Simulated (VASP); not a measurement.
# Al9C8 (an interface model) in VASP: further runs

Runs on Al9C8 (an interface model). Level: LDA. Tasks: single point.

Program: VASP 6.6.1. These are calculated values, not measurements. Logs are shortened: lines on timing, memory, paths and dates and some standing lists are left out, and cuts for length are marked.

## Step 1: The cell of the first run

The cell holds layers of an interface, 17 atoms: a = 4.889 Å, b = 4.889 Å, c = 21.300 Å, α = 90.00°, β = 90.00°, γ = 120.00°.

## Step 2: Single point, LDA

Input file INCAR:

```
PREC = Accurate
ENCUT = 520
EDIFF = 1E-6
ISMEAR = 1
SIGMA = 0.1
LREAL = F
LASPH = T
NELM = 120
ALGO = Normal
ISIF = 2
LWAVE = F
LCHARG = T
LDIPOL = T
IDIPOL = 3
DIPOL = 0.5 0.5 0.564
LELF = T
LVHAR = T
LVACPOTAV = T
NBANDS = 44
GGA_COMPAT = F
NELMDL = -8
```

Input file KPOINTS:

```
Automatic mesh
0
Gamma
  6 6 1
```

Input file POSCAR:

```
Al9C8
1.0
    4.8889137392      0.0000000000      0.0000000000
   -2.4444568696      4.2339234951      0.0000000000
    0.0000000000      0.0000000000     21.2998223032
Al C
9 8
Direct
   -0.0000003333     -0.0000003333      0.3286412394
    0.3333333333      0.6666670000      0.3286412394
    0.6666670000      0.3333333333      0.3286412394
    0.3333333333      1.0002973997      0.4379580828
    0.6663692670      0.6663692670      0.4379580828
    0.0002973997      0.3333333333      0.4379580828
    0.6666666667      1.0000000000      0.5475986291
    0.0000000000      0.6666666667      0.5475986291
    0.3333333333      0.3333333333      0.5473924451
    0.5000274947      0.6667748358      0.7061618385
    0.5000806744      0.1666391720      0.7061618385
    1.0000000000      0.6666666667      0.7059639963
    0.9998918309      0.1665859922      0.7061618385
    0.6667748358      0.5000274947      0.7061618385
    0.6666666667      1.0000000000      0.7059639963
    0.1666391720      0.5000806744      0.7061618385
    0.1665859922      0.9998918309      0.7061618385
```

Potentials or basis: VASP PAW LDA potentials, release 64 (Al, C).

On the command line:

```bash
$ cat potpaw_LDA.64/Al/POTCAR potpaw_LDA.64/C/POTCAR > POTCAR
$ mpirun -np 1 vasp_std > vasp.out
```

OUTCAR:

```text
PREC = Accurate
   ENCUT = 520
   EDIFF = 1E-6
   ISMEAR = 1
   LREAL = F
   LASPH = T
   NELM = 120
   ISIF = 2
   NELMDL = -8

 ion  position               nearest neighbor table
   1  1.000  1.000  0.329-   2 2.82   3 2.82   2 2.82   3 2.82   3 2.82   2 2.82   4 2.84   6 2.84
                             5 2.84
   2  0.333  0.667  0.329-   1 2.82   3 2.82   3 2.82   1 2.82   1 2.82   3 2.82   6 2.84   5 2.84
                             4 2.84
   3  0.667  0.333  0.329-   1 2.82   2 2.82   2 2.82   1 2.82   1 2.82   2 2.82   4 2.84   5 2.84
                             6 2.84
   4  0.333  0.000  0.438-   6 2.82   5 2.82   5 2.82   5 2.82   6 2.82   6 2.82   1 2.84   3 2.84
                             2 2.84   9 2.84   8 2.85   7 2.85
   5  0.666  0.666  0.438-   6 2.82   4 2.82   4 2.82   6 2.82   6 2.82   4 2.82   2 2.84   3 2.84
                             1 2.84   9 2.84   8 2.85   7 2.85
   6  0.000  0.333  0.438-   4 2.82   5 2.82   5 2.82   5 2.82   4 2.82   4 2.82   1 2.84   2 2.84
                             3 2.84   9 2.84   7 2.85   8 2.85
   7  0.667  0.000  0.548-   8 2.82   8 2.82   8 2.82   9 2.82   9 2.82   9 2.82   6 2.85   5 2.85
                             4 2.85
   8  0.000  0.667  0.548-   7 2.82   7 2.82   7 2.82   9 2.82   9 2.82   9 2.82   5 2.85   4 2.85
                             6 2.85
   9  0.333  0.333  0.547-   7 2.82   8 2.82   7 2.82   8 2.82   8 2.82   7 2.82   6 2.84   4 2.84
                             5 2.84
  10  0.500  0.667  0.706-  15 1.41  16 1.41  14 1.41
  11  0.500  0.167  0.706-  15 1.41  14 1.41  17 1.41
  12  0.000  0.667  0.706-  14 1.41  17 1.41  16 1.41
  13  1.000  0.167  0.706-  15 1.41  17 1.41  16 1.41
  14  0.667  0.500  0.706-  12 1.41  11 1.41  10 1.41
  15  0.667  0.000  0.706-  13 1.41  10 1.41  11 1.41
  16  0.167  0.500  0.706-  12 1.41  10 1.41  13 1.41
  17  0.167  1.000  0.706-  12 1.41  13 1.41  11 1.41

  LATTYP: Found a hexagonal cell.
 ALAT       =     4.8889137392
 C/A-ratio  =     4.3567596893

  Lattice vectors:

 A1 = (   4.8889137392,   0.0000000000,   0.0000000000)
 A2 = (  -2.4444568696,   4.2339234951,   0.0000000000)
 A3 = (   0.0000000000,   0.0000000000,  21.2998223032)

Analysis of symmetry for initial positions (statically):
=====================================================================
 Subroutine PRICEL returns:
 Original cell was already a primitive cell.

 Routine SETGRP: Setting up the symmetry group for a
 hexagonal supercell.

 Subroutine GETGRP returns: Found  6 space group operations
 (whereof  2 operations were pure point group operations)
 out of a pool of 24 trial point group operations.

The static configuration has the point symmetry C_1h.
 The point group associated with its full space group is C_3v.

Analysis of symmetry for dynamics (positions and initial velocities):
=====================================================================
 Subroutine PRICEL returns:
 Original cell was already a primitive cell.

 Routine SETGRP: Setting up the symmetry group for a
 hexagonal supercell.

 Subroutine GETGRP returns: Found  6 space group operations
 (whereof  2 operations were pure point group operations)
 out of a pool of 24 trial point group operations.

The dynamic configuration has the point symmetry C_1h.
 The point group associated with its full space group is C_3v.

 Subroutine INISYM returns: Found  6 space group operations
 (whereof  2 operations are pure point group operations),
 and found     1 'primitive' translations

----------------------------------------------------------------------------------------

                                     Primitive cell

  volume of cell :     440.8911

  direct lattice vectors                    reciprocal lattice vectors
     4.888913739  0.000000000  0.000000000     0.204544415  0.118093773  0.000000000
    -2.444456870  4.233923495  0.000000000     0.000000000  0.236187546  0.000000000
     0.000000000  0.000000000 21.299822303     0.000000000  0.000000000  0.046948748

  length of vectors
     4.888913739  4.888913739 21.299822303     0.236187546  0.236187546  0.046948748

  position of ions in fractional coordinates (direct lattice)
     0.999999667  0.999999667  0.328641239
     0.333333333  0.666667000  0.328641239
     0.666667000  0.333333333  0.328641239
     0.333333333  0.000297400  0.437958083
     0.666369267  0.666369267  0.437958083
     0.000297400  0.333333333  0.437958083
[... 9 lines left out ...]
     0.166639172  0.500080674  0.706161839
     0.166585992  0.999891831  0.706161839

  ion indices of the primitive-cell ions
   primitive index   ion index
                 1           1
                 2           2
                 3           3
                 4           4
                 5           5
                 6           6
[... 9 lines left out ...]
                16          16
                17          17

----------------------------------------------------------------------------------------

 KPOINTS: Automatic mesh

Automatic generation of k-mesh.
 Grid dimensions read from file:
 generate k-points for:    6    6    1

 Generating k-lattice:

  Cartesian coordinates                     Fractional coordinates (reciprocal lattice)
     0.034090736  0.019682295  0.000000000     0.166666667  0.000000000  0.000000000
     0.000000000  0.039364591  0.000000000     0.000000000  0.166666667  0.000000000
     0.000000000  0.000000000  0.046948748     0.000000000  0.000000000  1.000000000

  Length of vectors
     0.039364591  0.039364591  0.046948748

  Shift w.r.t. Gamma in fractional coordinates (k-lattice)
     0.000000000  0.000000000  0.000000000

 Subroutine IBZKPT returns following result:
 ===========================================

 Found      7 irreducible k-points:

 Following reciprocal coordinates:
            Coordinates               Weight
  0.000000  0.000000  0.000000      1.000000
  0.166667 -0.000000  0.000000      6.000000
  0.333333 -0.000000  0.000000      6.000000
  0.500000  0.000000  0.000000      3.000000
  0.166667  0.166667  0.000000      6.000000
  0.333333  0.166667  0.000000     12.000000
  0.333333  0.333333  0.000000      2.000000
   k-points           NKPTS =      7   k-points in BZ     NKDIM =      7   number of bands    NBANDS=     44
   number of dos      NEDOS =    301   number of ions     NIONS =     17
   total plane-waves  NPLWV = 207360
   dimension x,y,z NGX =    36 NGY =   36 NGZ =  160
   dimension x,y,z NGXF=    72 NGYF=   72 NGZF=  320
   ions per type =               9   8
   NGX,Y,Z   is equivalent  to a cutoff of  12.24, 12.24, 12.49 a.u.
   NGXF,Y,Z  is equivalent  to a cutoff of  24.48, 24.48, 24.98 a.u.
 SYSTEM =  unknown system
   PREC   = accura    normal or accurate (medium, high low for compatibility)
   ISTART =      0    job   : 0-new  1-cont  2-samecut
   ICHARG =      2    charge: 1-file 2-atom 10-const
   ISPIN  =      1    spin polarized calculation?
   LNONCOLLINEAR =      F non collinear calculations
   LSORBIT =      F    spin-orbit coupling
   LASPH  =      T    aspherical Exc in radial PAW
   ENCUT  =  520.0 eV  38.22 Ry    6.18 a.u.   9.09  9.09 39.60*2*pi/ulx,y,z
   NELM   =    120;   NELMIN=  2; NELMDL= -8     # of ELM steps
   EDIFF  = 0.1E-05   stopping-criterion for ELM
   LREAL  =      F    real-space projection
   EDIFFG = 0.1E-04   stopping-criterion for IOM
   NSW    =      0    number of steps for IOM
   IBRION =     -1    ionic relax: 0-MD 1-quasi-New 2-CG
   NFREE  =      0    steps in history (QN), initial steepest desc. (CG)
   ISIF   =      2    stress and relaxation
   ISYM   =      2    0-nonsym 1-usesym 2-fastsym
   POTIM  = 0.5000    time-step for ionic-motion
   TEBEG  =    0.0;   TEEND  =   0.0 temperature during run
   PSTRESS=    0.0 pullay stress
   NELECT =      59.0000    total number of electrons
   NUPDOWN=      -1.0000    fix difference up-down
   EMIN   =  10.00;   EMAX   =-10.00  energy-range for DOS
   EFERMI =   0.00;   METHOD = LEGACY
   ISMEAR =     1;   SIGMA  =   0.10  broadening in eV -4-tet -1-fermi 0-gaus
   EFERMI_NEDOS =   21; number of points for ismear=-14 and -15
   IALGO  =     38    algorithm
   IMIX   =      4    mixing-type and parameters
     AMIX     =   0.40;   BMIX     =  1.00
     AMIX_MAG =   1.60;   BMIX_MAG =  1.00
  volume/ion in A,a.u.               =      25.93       175.02
  Fermi-wavevector in a.u.,A,eV,Ry     =   0.837365  1.582391  9.540146  0.701181
  Thomas-Fermi vector in A             =   1.951243
   LORBIT       =      0    0 simple, 1 ext, 2 COOP (PROOUT), +10 PAW based schemes
   GGA     = CA    functional components
   LHFCALC =     F    Hartree Fock is set to
   AEXX    =    0.0000 exact exchange contribution
   IVDW    =     0    specifies the selected vdW correction
   LEPSILON=     F    determine dielectric tensor
   LRPA    =     F    only Hartree local field effects (RPA)
 non-spin polarized calculation
 Methfessel and Paxton  Order N= 1 SIGMA  =   0.10
  energy-cutoff  :      520.00
  volume of cell :      440.89
 maximum number of plane-waves:     11902
   NGX = 19   NGY = 19   NGZ = 79

 dipolmoment           0.000000      0.000000     -0.349134 electrons x Angstroem

 number of electron      58.9999991 magnetization

 dipolmoment           0.000000      0.000000      0.006243 electrons x Angstroem

 Free energy of the ion-electron system (eV)
  ---------------------------------------------------
  ext. energy  EPLUGINS =         0.00000000
  ---------------------------------------------------
  free energy    TOTEN  =      -116.07068889 eV

  energy without entropy =     -116.06802872  energy(sigma->0) =     -116.06980217

 E-fermi :   1.3888     XC(G=0):  -5.8969

 val. band max:        1.3819341018   @ k =   0.3333   0.3333   0.0000
 cond. band min:       1.4048371753   @ k =   0.3333   0.3333   0.0000
 fundamental gap:      0.0229030735
 Fermi energy:         1.3888091872

 k-point     1 :       0.0000    0.0000    0.0000
  band No.  band energies     occupation
      1     -18.5135      2.00000
      2     -13.1350      2.00000
      3     -13.1110      2.00000
      4     -13.1110      2.00000
      5     -12.3154      2.00000
      6     -12.3154      2.00000
[... 33 lines left out ...]
     40       3.3822     -0.00000
     41       3.4392      0.00000

 k-point     2 :       0.1667   -0.0000    0.0000
  band No.  band energies     occupation
      1     -18.3478      2.00000
      2     -14.4805      2.00000
      3     -13.5890      2.00000
      4     -13.5779      2.00000
      5     -11.5798      2.00000
      6     -11.5753      2.00000
[... 33 lines left out ...]
     40       3.9075      0.00000
     41       4.5058      0.00000

 k-point     3 :       0.3333   -0.0000    0.0000
  band No.  band energies     occupation
      1     -17.8524      2.00000
      2     -15.9005      2.00000
      3     -14.0293      2.00000
      4     -14.0195      2.00000
      5     -10.3652      2.00000
      6     -10.3594      2.00000
[... 33 lines left out ...]
     40       4.8004      0.00000
     41       5.3485      0.00000

 k-point     4 :       0.5000    0.0000    0.0000
  band No.  band energies     occupation
      1     -17.0374      2.00000
      2     -17.0283      2.00000
      3     -14.1825      2.00000
      4     -14.1731      2.00000
      5      -9.4188      2.00000
      6      -9.4134      2.00000
[... 33 lines left out ...]
     40       4.8611      0.00000
     41       5.7357      0.00000

 k-point     5 :       0.1667    0.1667    0.0000
  band No.  band energies     occupation
      1     -18.0173      2.00000
      2     -15.1110      2.00000
      3     -15.1014      2.00000
      4     -12.7023      2.00000
      5     -11.8876      2.00000
      6      -9.5970      2.00000
[... 33 lines left out ...]
     40       4.6190      0.00000
     41       5.0301      0.00000

 k-point     6 :       0.3333    0.1667    0.0000
  band No.  band energies     occupation
      1     -17.3598      2.00000
      2     -16.3839      2.00000
      3     -15.4244      2.00000
      4     -12.7164      2.00000
      5     -10.8812      2.00000
      6      -8.7775      2.00000
[... 33 lines left out ...]
     40       5.6384      0.00000
     41       5.6630      0.00000

 k-point     7 :       0.3333    0.3333    0.0000
  band No.  band energies     occupation
      1     -16.5507      2.00000
      2     -16.5507      2.00000
      3     -16.5369      2.00000
      4     -11.4583      2.00000
      5     -11.4583      2.00000
      6      -9.7782      2.00000
[... 33 lines left out ...]
     40       5.4123      0.00000
     41       5.4123      0.00000
 [bands above 41 left out]

------------------------ aborting loop because EDIFF is reached ----------------------------------------

  FORCE on cell =-STRESS in cart. coord.  units (eV):
  Direction    XX          YY          ZZ          XY          YZ          ZX
  --------------------------------------------------------------------------------------
  -------------------------------------------------------------------------------------
  Total       -3.2102557     -3.2102557      0.4560957      0.0000000      0.0000000      0.0000000
  in kB      -11.6659159    -11.6659159      1.6574299      0.0000000      0.0000000      0.0000000
  external PRESSURE =      -7.2248006 kB  Pullay stress =       0.0000000 kB

 VOLUME and BASIS-vectors are now :
 -----------------------------------------------------------------------------
  energy-cutoff  :      520.00
  volume of cell :      440.89
      direct lattice vectors                 reciprocal lattice vectors
     4.888913739  0.000000000  0.000000000     0.204544415  0.118093773  0.000000000
    -2.444456870  4.233923495  0.000000000     0.000000000  0.236187546  0.000000000
     0.000000000  0.000000000 21.299822303     0.000000000  0.000000000  0.046948748

 POSITION                                       TOTAL-FORCE (eV/Angst)
 -----------------------------------------------------------------------------------
      2.44446      4.23392      7.00000        -0.000631     -0.001093     -0.025623
     -0.00000      2.82262      7.00000        -0.000631      0.001093     -0.025623
      2.44446      1.41131      7.00000         0.001263      0.000000     -0.025623
      1.62891      0.00126      9.32843         0.004240     -0.007345      0.002113
      1.62891      2.82136      9.32843         0.004240      0.007345      0.002113
     -0.81336      1.41131      9.32843        -0.008481      0.000000      0.002113
[... 9 lines left out ...]
     -0.40774      2.11730     15.04112         0.057266     -0.048617      0.005382
     -1.62977      4.23347     15.04112         0.013471      0.073902      0.005382
 -----------------------------------------------------------------------------------
    total drift:                                0.000000      0.000000     -0.001960

  FREE ENERGIE OF THE ION-ELECTRON SYSTEM (eV)
  ---------------------------------------------------
  free  energy   TOTEN  =      -116.0706888905 eV

  energy  without entropy=     -116.0680287229  energy(sigma->0) =     -116.06980217

 vacuum level on the upper side and lower side of the slab         5.527         5.468
```

It took 9.5 min on 1 thread of Intel Xeon 8259CL, shared host; peak memory 0.38 GiB.

What came out:

* Free energy: -116.0707 eV
* Largest force: 0.075 eV/Å
* Band gap on the k mesh: zero (an odd number of electrons rules out a gap without spin polarisation)

Forces on the atoms (eV/Å):
```
Al  -0.001 -0.001 -0.026
Al  -0.001  0.001 -0.026
Al   0.001  0.000 -0.026
Al   0.004 -0.007  0.002
Al   0.004  0.007  0.002
Al  -0.008  0.000  0.002
Al   0.000  0.000  0.010
Al   0.000  0.000  0.010
Al   0.000  0.000 -0.002
C    0.013 -0.074  0.005
C   -0.071  0.025  0.005
C    0.000  0.000  0.010
C    0.057  0.049  0.005
C   -0.071 -0.025  0.005
C    0.000  0.000  0.010
C    0.057 -0.049  0.005
C    0.013  0.074  0.005
```

Levels at points of the mesh, in eV from the Fermi level:
```
           k point  band 27  band 28  band 29  band 30  band 31  band 32  band 33  band 34
(0.00, 0.00, 0.00)    -1.61    -1.61    -0.86    -0.84    -0.84    -0.82     0.45     0.76
(0.50, 0.00, 0.00)    -1.20    -1.20    -0.40    -0.19     2.08     2.11     2.39     2.42
```

Caveat: an odd number of electrons without spin polarisation forces a metal; a magnetic or distorted state may lie lower.

## Step 3: Single point, LDA

Input file INCAR:

```
  PREC = Accurate
  ENCUT = 520
  EDIFF = 1E-6
  ISMEAR = 1
  SIGMA = 0.1
  LREAL = False
  LASPH = True
  NELM = 120
  ALGO = Normal
  ISIF = 2
  LWAVE = False
  LCHARG = True
  LDIPOL = True
  IDIPOL = 3
  DIPOL = 0.5 0.5 0.565
  GGA = CA
  LELF = True
  LVHAR = True
  LVACPOTAV = True
  NBANDS = 44
  GGA_COMPAT = False
  NELMDL = -8
```

Input file KPOINTS:

```
regular mesh
0
Gamma
  9 9 1
```

Input file POSCAR:

```
Al9C8
1.0
    4.8889137392      0.0000000000      0.0000000000
   -2.4444568696      4.2339234951      0.0000000000
    0.0000000000      0.0000000000     21.2998223032
Al C
9 8
Direct
   -0.0000003333     -0.0000003333      0.3286412394
    0.3333333333      0.6666670000      0.3286412394
    0.6666670000      0.3333333333      0.3286412394
    0.3333333333      0.9995853944      0.4367937899
    0.6670812723      0.6670812723      0.4367937899
   -0.0004146056      0.3333333333      0.4367937899
    0.6666666667      1.0000000000      0.5452107182
    0.0000000000      0.6666666667      0.5452107182
    0.3333333333      0.3333333333      0.5449466910
    0.4999691636      0.6665913203      0.7088489872
    0.4999554900      0.1666975031      0.7088489872
    1.0000000000      0.6666666667      0.7087158040
    1.0000753463      0.1667111766      0.7088489872
    0.6665913203      0.4999691636      0.7088489872
    0.6666666667      1.0000000000      0.7087158040
    0.1666975031      0.4999554900      0.7088489872
    0.1667111766      1.0000753463      0.7088489872
```

Potentials or basis: VASP PAW LDA potentials, release 64 (Al, C).

On the command line:

```bash
$ cat potpaw_LDA.64/Al/POTCAR potpaw_LDA.64/C/POTCAR > POTCAR
$ mpirun -np 1 vasp_std > vasp.out
```

Run time: 15 min. Hardware: 1 thread of Intel Xeon 8259CL, shared host; peak memory 0.42 GiB.

Results (log left out):

| Item | Value |
| --- | --- |
| Free energy | -116.1223 eV |
| Largest force | 0.007 eV/Å |
| Band gap on the k mesh | zero (an odd number of electrons rules out a gap without spin polarisation) |

Forces on the atoms (eV/Å):
```
Al   0.004  0.006  0.000
Al   0.004 -0.006  0.000
Al  -0.007  0.000  0.000
Al   0.000  0.000  0.000
Al   0.000  0.000  0.000
Al   0.000  0.000  0.000
Al   0.000  0.000  0.002
Al   0.000  0.000  0.002
Al   0.000  0.000  0.003
C    0.002 -0.001  0.000
C   -0.001 -0.001  0.000
C    0.000  0.000 -0.005
C    0.000  0.002  0.000
C   -0.001  0.001  0.000
C    0.000  0.000 -0.005
C    0.000 -0.002  0.000
C    0.002  0.001  0.000
```

Levels at points of the mesh, in eV from the Fermi level:
```csv
k point,band 25,band 26,band 27,band 28,band 29,band 30,band 31,band 32,band 33,band 34
"(0.00, 0.00, 0.00)",-2.76,-2.76,-1.72,-1.72,-0.94,-0.93,-0.93,-0.91,0.42,0.70
```

Caveat: an odd number of electrons without spin polarisation forces a metal; a magnetic or distorted state may lie lower.

The gap in the log of VASP goes by the Fermi energy; the results here count the filled bands.